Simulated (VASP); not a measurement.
Input of a VASP 6.6.1 run:

INCAR

```
PREC = Accurate ; ENCUT = 520
EDIFF = 1E-6 ; ISMEAR = -1
SIGMA = 0.1 ; LREAL = False
LASPH = True ; NELM = 100
ALGO = Normal ; ISIF = 2
LWAVE = False ; LCHARG = True
GGA = PS ; LELF = True
LVHAR = True ; NBANDS = 15
```

KPOINTS

```
Automatic mesh
0
Gamma
  10 10 10
```

Contents of POSCAR:

```
BaTe
1.0
    3.4713714745      3.4713714745      0.0000000000
   -3.4713714745      3.4713714745      0.0000000000
    0.0000000000      3.4713714745      3.4713714745
Ba Te
1 1
Direct
    0.0000000000      0.0000000000      0.0000000000
    0.5000000000      0.5000000000      0.0000000000
```

Potentials or basis: VASP PAW PBE potentials, release 64 (Ba_sv, Te).

Launch:

```console
$ cat potpaw_PBE.64/Ba_sv/POTCAR potpaw_PBE.64/Te/POTCAR > POTCAR
$ mpirun -np 1 vasp_std > vasp.out
```

(1) Estimate the band gap on the k mesh.

(2) Estimate the pressure.

Answers

(1) 1.37 eV (least direct gap 1.76 eV).

(2) 0.4 GPa.

Caveat: the PAW data sets were made with another functional, which shifts forces and pressure a little; spin-orbit coupling is left out, which moves the levels of the heavy elements.

Timing: the PBEsol single point behind this (2 atoms in its input) took 1.9 min (wall time) on one MPI rank of virtual AMD Turin. The host was shared with other jobs, which can slow a run.
